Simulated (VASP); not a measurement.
# Sr2Yb (Fd-3m) in VASP: notebook, part 2 of 2

VASP 6.6.1. Earlier steps stand in the parts before.

## Step 3: Single point, PBE

This run uses another cell than the first one, of 51.71 Å³/atom, 1.839 times its volume.

The input, INCAR:

```
SYSTEM = Sr2Yb
PREC = Accurate ; ENCUT = 520
EDIFF = 1E-7 ; ISMEAR = 0
SIGMA = 0.1 ; LREAL = .FALSE.
LASPH = .TRUE. ; NELM = 100
ALGO = Normal ; ISIF = 2
LWAVE = .FALSE. ; LCHARG = .FALSE.
GGA = PE ; NBANDS = 53
```

The input, KPOINTS:

```
Automatic mesh
0
G
  4 4 4
  0 0 0
```

The input, POSCAR:

```
Sr2Yb
1.0
    0.0000000000      5.3733145009      5.3733145009
    5.3733145009      0.0000000000      5.3733145009
    5.3733145009      5.3733145009      0.0000000000
Sr Yb
4 2
Direct
    0.6250000000      0.6250000000      0.6250000000
    0.1250000000      0.6250000000      0.6250000000
    0.6250000000      0.6250000000      0.1250000000
    0.6250000000      0.1250000000      0.6250000000
    0.0000000000      0.0000000000      0.0000000000
    0.2500000000      0.2500000000      0.2500000000
```

Potentials or basis: VASP PAW PBE potentials, release 64 (Sr_sv, Yb).

Launch:

```sh
$ cat potpaw_PBE.64/Sr_sv/POTCAR potpaw_PBE.64/Yb/POTCAR > POTCAR
$ mpirun -np 1 vasp_std > vasp.out
```

OUTCAR:

```text
SYSTEM = Sr2Yb
   PREC = Accurate
   ENCUT = 520
   EDIFF = 1E-7
   ISMEAR = 0
   LREAL = .FALSE.
   LASPH = .TRUE.
   NELM = 100
   ISIF = 2
   GGA = PE

 ion  position               nearest neighbor table
   1  0.625  0.625  0.625-   2 3.80   3 3.80   4 3.80   3 3.80   4 3.80   2 3.80   6 4.46   5 4.46
                             6 4.46   5 4.46   6 4.46   5 4.46
   2  0.125  0.625  0.625-   1 3.80   3 3.80   4 3.80   1 3.80   3 3.80   4 3.80   5 4.46   6 4.46
                             5 4.46   5 4.46   6 4.46   6 4.46
   3  0.625  0.625  0.125-   1 3.80   1 3.80   2 3.80   4 3.80   4 3.80   2 3.80   6 4.46   5 4.46
                             6 4.46   5 4.46   6 4.46   5 4.46
   4  0.625  0.125  0.625-   1 3.80   3 3.80   1 3.80   2 3.80   3 3.80   2 3.80   5 4.46   6 4.46
                             5 4.46   6 4.46   6 4.46   5 4.46
   5  0.000  0.000  0.000-   3 4.46   3 4.46   4 4.46   1 4.46   2 4.46   3 4.46   1 4.46   2 4.46
                             4 4.46   2 4.46   1 4.46   4 4.46
   6  0.250  0.250  0.250-   3 4.46   2 4.46   4 4.46   1 4.46   2 4.46   4 4.46   1 4.46   2 4.46
                             3 4.46   1 4.46   3 4.46   4 4.46

  LATTYP: Found a face centered cubic cell.
 ALAT       =    10.7466290018

  Lattice vectors:

 A1 = (   0.0000000000,   5.3733145009,   5.3733145009)
 A2 = (   5.3733145009,   0.0000000000,   5.3733145009)
 A3 = (   5.3733145009,   5.3733145009,   0.0000000000)

Analysis of symmetry for initial positions (statically):
=====================================================================
 Subroutine PRICEL returns:
 Original cell was already a primitive cell.

 Routine SETGRP: Setting up the symmetry group for a
 face centered cubic supercell.

 Subroutine GETGRP returns: Found 48 space group operations
 (whereof 24 operations were pure point group operations)
 out of a pool of 48 trial point group operations.

The static configuration has the point symmetry T_d .
 The point group associated with its full space group is O_h .

[... 126 lines left out ...]
  Fermi-wavevector in a.u.,A,eV,Ry     =   1.075598  2.032586 15.740741  1.156912
  Thomas-Fermi vector in A             =   2.211459
   LORBIT       =      0    0 simple, 1 ext, 2 COOP (PROOUT), +10 PAW based schemes
   GGA     = PE    functional components
   LHFCALC =     F    Hartree Fock is set to
   AEXX    =    0.0000 exact exchange contribution
   IVDW    =     0    specifies the selected vdW correction
   LEPSILON=     F    determine dielectric tensor
   LRPA    =     F    only Hartree local field effects (RPA)
 non-spin polarized calculation
 Gauss-broadening in eV      SIGMA  =   0.10
  energy-cutoff  :      520.00
  volume of cell :      310.28
 maximum number of plane-waves:      8400
 NGX is ok and might be reduce to    60
   NGX = 29   NGY = 29   NGZ = 29

 number of electron      88.0000015 magnetization

 Free energy of the ion-electron system (eV)
  ---------------------------------------------------
  ext. energy  EPLUGINS =         0.00000000
  ---------------------------------------------------
  free energy    TOTEN  =       -12.24559419 eV

  energy without entropy =      -12.19273374  energy(sigma->0) =      -12.21916397

 E-fermi :   1.3659     XC(G=0):  -7.6641

 val. band max:        1.3409056555   @ k =   0.5000   0.2500   0.0000
 cond. band min:       1.3990657754   @ k =   0.5000   0.0000   0.0000
 fundamental gap:      0.0581601199
 Fermi energy:         1.3658576264

 k-point     1 :       0.0000    0.0000    0.0000
  band No.  band energies     occupation
      1     -50.6786      2.00000
      2     -50.6783      2.00000
      3     -35.0515      2.00000
      4     -35.0080      2.00000
      5     -35.0080      2.00000
      6     -35.0080      2.00000
[... 437 lines left out ...]
     52       2.4219      0.00000
     53       2.9948      0.00000

------------------------ aborting loop because EDIFF is reached ----------------------------------------

  FORCE on cell =-STRESS in cart. coord.  units (eV):
  Direction    XX          YY          ZZ          XY          YZ          ZX
  --------------------------------------------------------------------------------------
  -------------------------------------------------------------------------------------
  Total       -0.1795064     -0.1795064     -0.1795064      0.0000000      0.0000000     -0.0000000
  in kB       -0.9269020     -0.9269020     -0.9269020      0.0000000      0.0000000     -0.0000000
  external PRESSURE =      -0.9269020 kB  Pullay stress =       0.0000000 kB

 VOLUME and BASIS-vectors are now :
 -----------------------------------------------------------------------------
  energy-cutoff  :      520.00
  volume of cell :      310.28
      direct lattice vectors                 reciprocal lattice vectors
     0.000000000  5.373314501  5.373314501    -0.093052435  0.093052435  0.093052435
     5.373314501  0.000000000  5.373314501     0.093052435 -0.093052435  0.093052435
     5.373314501  5.373314501  0.000000000     0.093052435  0.093052435 -0.093052435

 POSITION                                       TOTAL-FORCE (eV/Angst)
 -----------------------------------------------------------------------------------
      6.71664      6.71664      6.71664        -0.000000      0.000000      0.000000
      6.71664      4.02999      4.02999        -0.000000      0.000000      0.000000
      4.02999      4.02999      6.71664        -0.000000      0.000000      0.000000
      4.02999      6.71664      4.02999        -0.000000      0.000000      0.000000
      0.00000      0.00000      0.00000        -0.000000     -0.000000     -0.000000
      2.68666      2.68666      2.68666         0.000000      0.000000      0.000000
 -----------------------------------------------------------------------------------
    total drift:                                0.000000      0.000000      0.000000

  FREE ENERGIE OF THE ION-ELECTRON SYSTEM (eV)
  ---------------------------------------------------
  free  energy   TOTEN  =       -12.2455941930 eV

  energy  without entropy=      -12.1927337429  energy(sigma->0) =      -12.21916397
```

OSZICAR:

```text
N       E                     dE             d eps       ncg     rms          rms(c)
DAV:   1     0.100908526773E+04    0.10091E+04   -0.32459E+04  1339   0.785E+03
DAV:   2     0.230749306321E+03   -0.77834E+03   -0.73927E+03  1436   0.125E+03
DAV:   3     0.222907339609E+02   -0.20846E+03   -0.20537E+03  1282   0.351E+02
[... 13 lines left out ...]
DAV:  78    -0.122455934465E+02   -0.34889E-05   -0.49342E-05  1416   0.312E-02    0.101E-01
DAV:  79    -0.122455942270E+02   -0.78045E-06   -0.52805E-06  1187   0.209E-02    0.434E-02
DAV:  80    -0.122455941185E+02    0.10846E-06   -0.23654E-06  1099   0.210E-02    0.173E-02
DAV:  81    -0.122455942772E+02   -0.15873E-06   -0.28309E-07   673   0.131E-02    0.121E-02
DAV:  82    -0.122455941930E+02    0.84212E-07   -0.58026E-07   841   0.190E-02
   1 F= -.12245594E+02 E0= -.12219164E+02  d E =-.528605E-01
```

stdout:

```text
POSCAR found type information on POSCAR SrYb
 POSCAR found :  2 types and       6 ions
 scaLAPACK will be used
 LDA part: xc-table for (Slater+PW92), standard interpolation
 POSCAR, INCAR and KPOINTS ok, starting setup
 FFT: planning ... GRIDC
 FFT: planning ... GRID_SOFT
 FFT: planning ... GRID
 WAVECAR not read
 entering main loop
```

It took 24 min on 1 thread of Intel Xeon Platinum 8259CL at 2.50GHz (Skylake/Cascade Lake), shared host; peak memory 0.56 GiB.

What came out:

- Free energy: -12.2456 eV
- Pressure: -0.1 GPa
- Band gap on the k mesh: zero (band 44 reaches 1.40 eV, above the bottom of band 45 at 1.33 eV)

Caveat: spin-orbit coupling is left out, which moves the levels of the heavy elements; without U or exact exchange the f levels are misplaced, which can close gaps and shift moments and volumes. Spin polarisation is off, so any magnetic state and its effect on volume and gap are missing.

## Step 4: Single point, PBE+U

This run uses another cell than the first one, of 51.83 Å³/atom, 1.844 times its volume.

The input, INCAR:

```
PREC = Accurate
ENCUT = 520
EDIFF = 1E-6
ISMEAR = 0
SIGMA = 0.1
LREAL = F
LASPH = T
NELM = 150
ALGO = Normal
ISIF = 2
LWAVE = F
LCHARG = T
LMAXMIX = 6
LDAU = T
LDAUTYPE = 2
LDAUL = -1 3
LDAUU = 0 3
LDAUJ = 0 0
LDAUPRINT = 1
GGA = PE
LELF = T
LVHAR = T
NBANDS = 53
```

The input, KPOINTS:

```
Automatic mesh
0
Gamma
  6 6 6
```

The input, POSCAR:

```
Sr2Yb
1.0
    0.0000000000      5.3773731446      5.3773731446
    5.3773731446      0.0000000000      5.3773731446
    5.3773731446      5.3773731446      0.0000000000
Sr Yb
4 2
Direct
    0.1250000000      0.1250000000      0.1250000000
    0.6250000000      0.1250000000      0.1250000000
    0.1250000000      0.1250000000      0.6250000000
    0.1250000000      0.6250000000      0.1250000000
    0.5000000000      0.5000000000      0.5000000000
    0.7500000000      0.7500000000      0.7500000000
```

Launch:

```sh
$ cat potpaw_PBE.64/Sr_sv/POTCAR potpaw_PBE.64/Yb/POTCAR > POTCAR
$ mpirun -np 1 vasp_std > vasp.out
```

Run time: 19 min. Hardware: 1 thread of Intel Xeon Platinum 8259CL at 2.50GHz (Skylake/Cascade Lake), shared host; peak memory 0.65 GiB.

Results (log left out):

| Quantity | Value |
| --- | --- |
| Free energy | -11.6351 eV |
| Pressure | -0.4 GPa |
| Band gap on the k mesh | zero (band 44 reaches 1.48 eV, above the bottom of band 45 at 1.29 eV) |

Levels at points of the mesh, in eV from the Fermi level:
| k point | band 41 | band 42 | band 43 | band 44 | band 45 | band 46 | band 47 | band 48 |
| --- | --- | --- | --- | --- | --- | --- | --- | --- |
| (0.00, 0.00, 0.00) | -0.49 | -0.49 | -0.49 | -0.09 | -0.09 | -0.09 | 0.39 | 0.39 |
| (0.50, 0.00, 0.00) | -0.83 | -0.55 | -0.55 | 0.02 | 0.02 | 0.06 | 0.14 | 0.79 |
| (0.50, 0.50, 0.00) | -0.84 | -0.84 | -0.74 | -0.74 | 0.51 | 0.51 | 0.55 | 0.55 |

Eigenvalues of the final occupation matrices:
| site | spin | trace | eigenvalues |
| --- | --- | --- | --- |
| site 5 f | 1 | 6.91 | 0.99 0.99 0.99 0.99 0.99 0.99 0.99 |
| site 5 f | 2 | 6.91 | 0.99 0.99 0.99 0.99 0.99 0.99 0.99 |
| site 6 f | 1 | 6.91 | 0.99 0.99 0.99 0.99 0.99 0.99 0.99 |
| site 6 f | 2 | 6.91 | 0.99 0.99 0.99 0.99 0.99 0.99 0.99 |

Caveat: spin-orbit coupling is left out, which moves the levels of the heavy elements; U without spin polarisation on a metal has little footing. Spin polarisation is off, so any magnetic state and its effect on volume and gap are missing.

## Step 5: The runs side by side

| level | U | cell | k mesh | gap on the mesh (eV) | pressure (GPa) |
| --- | --- | --- | --- | --- | --- |
| PBE | - | a = 6.202 Å, angles 60.0°, 6 atoms | 4 × 4 × 4 | none | 18.1 |
| PBE | - | a = 7.599 Å, angles 60.0°, 6 atoms | 4 × 4 × 4 | none | -0.1 |
| PBE+U | Yb f U = 3.0 eV | a = 7.605 Å, angles 60.0°, 6 atoms | 6 × 6 × 6 | none | -0.4 |

Alike in all rows: task single point; potentials or basis VASP PAW PBE potentials, release 64 (Sr_sv, Yb); no spin polarisation; cutoff (eV) 520; smearing gaussian 0.1 eV.

Caveats: spin-orbit coupling is left out, which moves the levels of the heavy elements; without U or exact exchange the f levels are misplaced, which can close gaps and shift moments and volumes (some runs); U without spin polarisation on a metal has little footing (some runs).

Absolute energies hang on the potentials; compare differences alone.
